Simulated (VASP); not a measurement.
# TiSi2 (P6/mmm) in VASP: a series of runs

The runs below take TiSi2 through single point, with PBE-based screened hybrid with 15 % exact exchange, PBE-based screened hybrid with 20 % exact exchange.

Everything below comes from runs of VASP 6.6.1. Logs are shortened: lines on timing, memory, paths and dates and some standing lists are left out, and cuts for length are marked.

## 1. The cell of the first run

Symmetry: P6/mmm, No. 191, hexagonal system. Conventional cell: a = 4.375 Å, b = 4.375 Å, c = 2.561 Å, α = 90.00°, β = 90.00°, γ = 120.00°. Within 3.4 Å of Ti (site symmetry 6/mmm) lie 2 Ti at 2.56 Å and 12 Si at 2.83 Å. Si (site symmetry -6m2) has 5 Si at 2.53 to 2.56 Å and 6 Ti at 2.83 Å within 3.3 Å.

## 2. Single point, PBE-based screened hybrid with 15 % exact exchange

POSCAR

```
TiSi2
1.0
    4.3746400000      0.0000000000      0.0000000000
   -2.1873200000      3.7885500000      0.0000000000
    0.0000000000      0.0000000000      2.5610100000
Ti Si
1 2
Direct
    0.0000000000      0.0000000000      0.0000000000
    0.3333300000      0.6666700000      0.5000000000
    0.6666700000      0.3333300000      0.5000000000
```

INCAR.step1

```
SYSTEM = TiSi2
PREC = Accurate
ENCUT = 520
EDIFF = 1E-5
ISMEAR = -1
SIGMA = 0.05
LREAL = .False.
LASPH = .True.
NELM = 80
ALGO = Normal
ISIF = 2
LWAVE = .True.
GGA = PE
NBANDS = 17
```

INCAR.step2

```
SYSTEM = TiSi2
PREC = Accurate
ENCUT = 520
EDIFF = 1E-7
ISMEAR = -1
SIGMA = 0.05
LREAL = .False.
LASPH = .True.
NELM = 80
ALGO = Normal
ISIF = 2
LWAVE = .False.
LCHARG = .True.
GGA = PE
LHFCALC = .True.
AEXX = 0.15
HFSCREEN = 0.2
PRECFOCK = Normal
LELF = .True.
LVHAR = .True.
ISTART = 1
NBANDS = 17
```

KPOINTS

```
Automatic mesh
0
Gamma
  4 4 5
  0 0 0
```

Potentials or basis: VASP PAW PBE potentials, release 64 (Ti_sv, Si).

Run with:

```
$ cat potpaw_PBE.64/Ti_sv/POTCAR potpaw_PBE.64/Si/POTCAR > POTCAR
$ cp INCAR.step1 INCAR
$ mpirun -np 1 vasp_std > vasp.out
$ cp INCAR.step2 INCAR
$ mpirun -np 1 vasp_std > vasp.out
```

OUTCAR:

```text
SYSTEM = TiSi2
   PREC = Accurate
   ENCUT = 520
   EDIFF = 1E-7
   ISMEAR = -1
   LREAL = .False.
   LASPH = .True.
   NELM = 80
   ISIF = 2
   GGA = PE
   LHFCALC = .True.
   AEXX = 0.15
   HFSCREEN = 0.2
   PRECFOCK = Normal
   ISTART = 1

 ion  position               nearest neighbor table
   1  0.000  0.000  0.000-   2 2.83   3 2.83   2 2.83   3 2.83   3 2.83   3 2.83   2 2.83   2 2.83
                             3 2.83   3 2.83   2 2.83   2 2.83
   2  0.333  0.667  0.500-   3 2.53   3 2.53   3 2.53   1 2.83   1 2.83   1 2.83   1 2.83   1 2.83
                             1 2.83
   3  0.667  0.333  0.500-   2 2.53   2 2.53   2 2.53   1 2.83   1 2.83   1 2.83   1 2.83   1 2.83
                             1 2.83

  LATTYP: Found a hexagonal cell.
 ALAT       =     4.3746400000
 C/A-ratio  =     0.5854218861

  Lattice vectors:

 A1 = (   4.3746400000,   0.0000000000,   0.0000000000)
 A2 = (  -2.1873200000,   3.7885500000,   0.0000000000)
 A3 = (   0.0000000000,   0.0000000000,   2.5610100000)

Analysis of symmetry for initial positions (statically):
=====================================================================
 Subroutine PRICEL returns:
 Original cell was already a primitive cell.

 Routine SETGRP: Setting up the symmetry group for a
 hexagonal supercell.

 Subroutine GETGRP returns: Found  8 space group operations
 (whereof  8 operations were pure point group operations)
 out of a pool of 24 trial point group operations.

The static configuration has the point symmetry D_2h.

Analysis of symmetry for dynamics (positions and initial velocities):
=====================================================================
 Subroutine PRICEL returns:
 Original cell was already a primitive cell.

 Routine SETGRP: Setting up the symmetry group for a
 hexagonal supercell.

 Subroutine GETGRP returns: Found  8 space group operations
 (whereof  8 operations were pure point group operations)
 out of a pool of 24 trial point group operations.

The dynamic configuration has the point symmetry D_2h.

 Subroutine INISYM returns: Found  8 space group operations
 (whereof  8 operations are pure point group operations),
 and found     1 'primitive' translations

----------------------------------------------------------------------------------------

                                     Primitive cell

  volume of cell :      42.4450

  direct lattice vectors                    reciprocal lattice vectors
     4.374640000  0.000000000  0.000000000     0.228590238  0.131976614  0.000000000
    -2.187320000  3.788550000  0.000000000     0.000000000  0.263953227  0.000000000
     0.000000000  0.000000000  2.561010000     0.000000000  0.000000000  0.390470947

  length of vectors
     4.374640000  4.374640544  2.561010000     0.263953260  0.263953227  0.390470947

  position of ions in fractional coordinates (direct lattice)
     0.000000000  0.000000000  0.000000000
     0.333330000  0.666670000  0.500000000
     0.666670000  0.333330000  0.500000000

  ion indices of the primitive-cell ions
   primitive index   ion index
                 1           1
                 2           2
                 3           3

----------------------------------------------------------------------------------------

 KPOINTS: Automatic mesh

Automatic generation of k-mesh.
 Grid dimensions read from file:
 generate k-points for:    4    4    5

 Generating k-lattice:

  Cartesian coordinates                     Fractional coordinates (reciprocal lattice)
     0.057147560  0.032994153  0.000000000     0.250000000  0.000000000  0.000000000
     0.000000000  0.065988307  0.000000000     0.000000000  0.250000000  0.000000000
     0.000000000  0.000000000  0.078094189     0.000000000  0.000000000  0.200000000

  Length of vectors
     0.065988315  0.065988307  0.078094189

  Shift w.r.t. Gamma in fractional coordinates (k-lattice)
     0.000000000  0.000000000  0.000000000

 Subroutine IBZKPT returns following result:
 ===========================================

 Found     21 irreducible k-points:

 Following reciprocal coordinates:
            Coordinates               Weight
  0.000000  0.000000  0.000000      1.000000
  0.250000 -0.000000  0.000000      4.000000
 -0.250000  0.250000  0.000000      2.000000
  0.500000 -0.000000  0.000000      2.000000
  0.500000  0.500000  0.000000      1.000000
  0.250000  0.250000  0.000000      2.000000
[... 13 lines left out ...]
  0.250000  0.250000  0.400000      4.000000
 -0.250000  0.500000  0.400000      8.000000
   k-points           NKPTS =     21   k-points in BZ     NKDIM =     80   number of bands    NBANDS=     17
   number of dos      NEDOS =    301   number of ions     NIONS =      3
   total plane-waves  NPLWV =  25920
   dimension x,y,z NGX =    36 NGY =   36 NGZ =   20
   dimension x,y,z NGXF=    72 NGYF=   72 NGZF=   40
   ions per type =               1   2
   NGX,Y,Z   is equivalent  to a cutoff of  13.68, 13.68, 12.98 a.u.
   NGXF,Y,Z  is equivalent  to a cutoff of  27.36, 27.36, 25.97 a.u.
 SYSTEM =  TiSi2
   PREC   = accura    normal or accurate (medium, high low for compatibility)
   ISTART =      1    job   : 0-new  1-cont  2-samecut
   ICHARG =      0    charge: 1-file 2-atom 10-const
   ISPIN  =      1    spin polarized calculation?
   LNONCOLLINEAR =      F non collinear calculations
   LSORBIT =      F    spin-orbit coupling
   LASPH  =      T    aspherical Exc in radial PAW
   ENCUT  =  520.0 eV  38.22 Ry    6.18 a.u.   8.13  8.13  4.76*2*pi/ulx,y,z
   NELM   =     80;   NELMIN=  2; NELMDL=  0     # of ELM steps
   EDIFF  = 0.1E-06   stopping-criterion for ELM
   LREAL  =      F    real-space projection
   EDIFFG = 0.1E-05   stopping-criterion for IOM
   NSW    =      0    number of steps for IOM
   IBRION =     -1    ionic relax: 0-MD 1-quasi-New 2-CG
   NFREE  =      0    steps in history (QN), initial steepest desc. (CG)
   ISIF   =      2    stress and relaxation
   ISYM   =      3    0-nonsym 1-usesym 2-fastsym
   POTIM  = 0.5000    time-step for ionic-motion
   TEBEG  =    0.0;   TEEND  =   0.0 temperature during run
   PSTRESS=    0.0 pullay stress
   NELECT =      20.0000    total number of electrons
   NUPDOWN=      -1.0000    fix difference up-down
   EMIN   =  10.00;   EMAX   =-10.00  energy-range for DOS
   EFERMI =   0.00;   METHOD = LEGACY
   ISMEAR =    -1;   SIGMA  =   0.05  broadening in eV -4-tet -1-fermi 0-gaus
   EFERMI_NEDOS =   21; number of points for ismear=-14 and -15
   IALGO  =     38    algorithm
   IMIX   =      1    mixing-type and parameters
     AMIX     =   0.40;   BMIX     =  1.00
     AMIX_MAG =   1.60;   BMIX_MAG =  1.00
  volume/ion in A,a.u.               =      14.15        95.48
  Fermi-wavevector in a.u.,A,eV,Ry     =   1.273921  2.407362 22.080564  1.622876
  Thomas-Fermi vector in A             =   2.406718
   LORBIT       =      0    0 simple, 1 ext, 2 COOP (PROOUT), +10 PAW based schemes
   GGA     = PE    functional components
   LHFCALC =     T    Hartree Fock is set to
   PRECFOCK=normal    Normal, Fast or Accurate (Low or Medium for compatibility)
   ENCUT4O =  -1.0   cutoff for four orbital integrals eV
   NKREDX  =     1    reduce k-point grid by
   NKREDY  =     1    reduce k-point grid by
   NKREDZ  =     1    reduce k-point grid by
   AEXX    =    0.1500 exact exchange contribution
   HFSCREEN=    0.2000 screening length (either q_TF or 0.3 A-1)
   HFSCREENC=   0.2000 screening length for correlation (either q_TF or 0.3 A-1)
   ENCUTFOCK=  -1.0 apply spherical cutoff to Coloumb kernel
   IVDW    =     0    specifies the selected vdW correction
   LEPSILON=     F    determine dielectric tensor
   LRPA    =     F    only Hartree local field effects (RPA)
 non-spin polarized calculation
  energy-cutoff  :      520.00
  volume of cell :       42.45
 maximum number of plane-waves:      1158
 NGX is ok and might be reduce to    36

 number of electron      20.0000000 magnetization

 Free energy of the ion-electron system (eV)
  ---------------------------------------------------
  ext. energy  EPLUGINS =         0.00000000
  ---------------------------------------------------
  free energy    TOTEN  =       -21.16840243 eV

  energy without entropy =      -21.13615508  energy(sigma->0) =      -21.15227875

 E-fermi :  10.6257     XC(G=0): -10.4096

 val. band max:       10.5295334229   @ k =  -0.2500   0.2500   0.2000
 cond. band min:      10.6273879796   @ k =   0.5000   0.5000   0.2000
 fundamental gap:      0.0978545567
 Fermi energy:        10.6257199800

 k-point     1 :       0.0000    0.0000    0.0000
  band No.  band energies     occupation
      1     -49.0717      2.00000
      2     -24.3946      2.00000
      3     -24.3946      2.00000
      4     -23.7956      2.00000
      5      -3.6587      2.00000
      6       4.8572      2.00000
[... 9 lines left out ...]
     16      16.7211      0.00000
     17      18.1867      0.00000

 k-point     2 :       0.2500   -0.0000    0.0000
  band No.  band energies     occupation
      1     -49.0716      2.00000
      2     -24.4004      2.00000
      3     -24.3959      2.00000
      4     -23.7958      2.00000
      5      -3.0105      2.00000
      6       1.6614      2.00000
[... 9 lines left out ...]
     16      18.0509      0.00000
     17      18.9794      0.00000

 k-point     3 :      -0.2500    0.2500    0.0000
  band No.  band energies     occupation
      1     -49.0716      2.00000
      2     -24.4004      2.00000
      3     -24.3959      2.00000
      4     -23.7958      2.00000
      5      -3.0106      2.00000
      6       1.6615      2.00000
[... 9 lines left out ...]
     16      18.0509      0.00000
     17      18.9794      0.00000

 k-point     4 :       0.5000   -0.0000    0.0000
  band No.  band energies     occupation
      1     -49.0715      2.00000
      2     -24.4064      2.00000
      3     -24.3972      2.00000
      4     -23.7960      2.00000
      5      -1.6621      2.00000
      6      -0.4995      2.00000
[... 9 lines left out ...]
     16      16.9931      0.00000
     17      18.7927      0.00000

 k-point     5 :       0.5000    0.5000    0.0000
  band No.  band energies     occupation
      1     -49.0715      2.00000
      2     -24.4064      2.00000
      3     -24.3972      2.00000
      4     -23.7960      2.00000
      5      -1.6623      2.00000
      6      -0.4993      2.00000
[... 9 lines left out ...]
     16      16.9935      0.00000
     17      18.7928      0.00000

 k-point     6 :       0.2500    0.2500    0.0000
  band No.  band energies     occupation
      1     -49.0715      2.00000
      2     -24.4041      2.00000
      3     -24.3996      2.00000
      4     -23.7960      2.00000
      5      -1.8621      2.00000
      6       0.0068      2.00000
[... 9 lines left out ...]
     16      17.2584      0.00000
     17      20.1581      0.00000
[... 221 lines left out ...]
 k-point    18 :       0.5000   -0.0000    0.4000
  band No.  band energies     occupation
      1     -48.9160      2.00000
      2     -24.8150      2.00000
      3     -24.2637      2.00000
      4     -24.2551      2.00000
      5       1.4593      2.00000
      6       3.1828      2.00000
[... 9 lines left out ...]
     16      15.0036      0.00000
     17      18.1604      0.00000

 k-point    19 :       0.5000    0.5000    0.4000
  band No.  band energies     occupation
      1     -48.9160      2.00000
      2     -24.8150      2.00000
      3     -24.2637      2.00000
      4     -24.2551      2.00000
      5       1.4591      2.00000
      6       3.1830      2.00000
[... 9 lines left out ...]
     16      15.0035      0.00000
     17      18.1703      0.00000

 k-point    20 :       0.2500    0.2500    0.4000
  band No.  band energies     occupation
      1     -48.9160      2.00000
      2     -24.8149      2.00000
      3     -24.2616      2.00000
      4     -24.2572      2.00000
      5       1.4357      2.00000
      6       3.2555      2.00000
[... 9 lines left out ...]
     16      15.4796      0.00000
     17      16.5408      0.00000

 k-point    21 :      -0.2500    0.5000    0.4000
  band No.  band energies     occupation
      1     -48.9160      2.00000
      2     -24.8149      2.00000
      3     -24.2616      2.00000
      4     -24.2572      2.00000
      5       1.4356      2.00000
      6       3.2557      2.00000
[... 9 lines left out ...]
     16      15.4796      0.00000
     17      16.5407      0.00000

------------------------ aborting loop because EDIFF is reached ----------------------------------------

  FORCE on cell =-STRESS in cart. coord.  units (eV):
  Direction    XX          YY          ZZ          XY          YZ          ZX
  --------------------------------------------------------------------------------------
  -------------------------------------------------------------------------------------
  Total        0.5085039      0.5085590     -2.3077584      0.0000476      0.0000000      0.0000000
  in kB       19.1945644     19.1966452    -87.1112614      0.0017965      0.0000000      0.0000000
  external PRESSURE =     -16.2400173 kB  Pullay stress =       0.0000000 kB

 VOLUME and BASIS-vectors are now :
 -----------------------------------------------------------------------------
  energy-cutoff  :      520.00
  volume of cell :       42.45
      direct lattice vectors                 reciprocal lattice vectors
     4.374640000  0.000000000  0.000000000     0.228590238  0.131976614  0.000000000
    -2.187320000  3.788550000  0.000000000     0.000000000  0.263953227  0.000000000
     0.000000000  0.000000000  2.561010000     0.000000000  0.000000000  0.390470947

 POSITION                                       TOTAL-FORCE (eV/Angst)
 -----------------------------------------------------------------------------------
      0.00000      0.00000      0.00000        -0.000000      0.000000      0.000000
     -0.00002      2.52571      1.28051         0.000200     -0.000115      0.000000
      2.18734      1.26284      1.28051        -0.000200      0.000115     -0.000000
 -----------------------------------------------------------------------------------
    total drift:                               -0.000000      0.000000     -0.000000

  FREE ENERGIE OF THE ION-ELECTRON SYSTEM (eV)
  ---------------------------------------------------
  free  energy   TOTEN  =       -21.1684024334 eV

  energy  without entropy=      -21.1361550762  energy(sigma->0) =      -21.15227875
```

Run time: 55 min. Hardware: 1 thread of AMD EPYC 7R43 (Zen 3), shared host; peak memory 0.25 GiB.

Results:

- Free energy: -21.1684 eV
- Pressure: -1.6 GPa
- Band gap on the k mesh: zero (bands 10 and 11 overlap by 2.66 eV)

Levels at points of the mesh, in eV from the Fermi level:
| k point | band 6 | band 7 | band 8 | band 9 | band 10 | band 11 | band 12 | band 13 | band 14 | band 15 |
| --- | --- | --- | --- | --- | --- | --- | --- | --- | --- | --- |
| (0.00, 0.00, 0.00) | -5.77 | -5.77 | -5.58 | -2.12 | -1.30 | -1.30 | 3.37 | 3.37 | 3.80 | 3.80 |
| (0.50, 0.00, 0.00) | -11.13 | -5.89 | -4.70 | -1.11 | -0.74 | 2.80 | 3.02 | 3.31 | 3.74 | 5.80 |
| (0.50, 0.50, 0.00) | -11.13 | -5.89 | -4.70 | -1.11 | -0.74 | 2.80 | 3.02 | 3.31 | 3.74 | 5.80 |

Caveat: the k points lie up to 0.49 Å⁻¹ apart, too coarse for converged energies and pressures of a metal; the PAW data sets were made with another functional, which shifts forces and pressure a little.

## 3. Single point, PBE-based screened hybrid with 20 % exact exchange

POSCAR is that of step 2.

INCAR.step1

```
PREC = Accurate ; ENCUT = 520
EDIFF = 1E-5 ; ISMEAR = -1
SIGMA = 0.05 ; LREAL = False
LASPH = True ; NELM = 100
ALGO = Normal ; ISIF = 2
LWAVE = True ; LCHARG = False
NBANDS = 17 ; GGA = PE
```

INCAR.step2

```
PREC = Accurate ; ENCUT = 520
EDIFF = 1E-6 ; ISMEAR = -1
SIGMA = 0.05 ; LREAL = False
LASPH = True ; NELM = 100
ALGO = Normal ; ISIF = 2
LWAVE = False ; LCHARG = False
GGA = PE ; LHFCALC = True
AEXX = 0.2 ; HFSCREEN = 0.2
PRECFOCK = Normal ; NBANDS = 17
ISTART = 1
```

KPOINTS

```
Automatic mesh
0
Gamma
  4 4 5
```

Potentials or basis: VASP PAW PBE potentials, release 64 (Ti_sv, Si).

Run with:

```
$ cat potpaw_PBE.64/Ti_sv/POTCAR potpaw_PBE.64/Si/POTCAR > POTCAR
$ cp INCAR.step1 INCAR
$ mpirun -np 1 vasp_std > vasp.out
$ cp INCAR.step2 INCAR
$ mpirun -np 1 vasp_std > vasp.out
```

Wall time 55 min (1 thread of AMD EPYC 7R43 (Zen 3), shared host); peak memory 0.24 GiB.

The run converged. Its results:

```yaml
Free_energy: -21.8329 eV
Pressure: -2.1 GPa
Band_gap_on_the_k_mesh: zero (bands 10 and 11 overlap by 2.81 eV)
```

Stress tensor (GPa, compression positive):
```
  2.51   0.00   0.00
  0.00   2.51   0.00
  0.00   0.00 -11.38
```

Levels at points of the mesh, in eV from the Fermi level:
```
           k point  band 8  band 9  band 10  band 11  band 12  band 13
(0.00, 0.00, 0.00)   -5.75   -2.25    -1.40    -1.40     3.62     3.62
(0.50, 0.00, 0.00)   -4.87   -1.19    -0.77     2.93     3.27     3.57
(0.50, 0.50, 0.00)   -4.87   -1.19    -0.77     2.93     3.27     3.57
```

Caveat: the k points lie up to 0.49 Å⁻¹ apart, too coarse for converged energies and pressures of a metal; the PAW data sets were made with another functional, which shifts forces and pressure a little.

The gap in the log of VASP goes by the Fermi energy; the results here count the filled bands.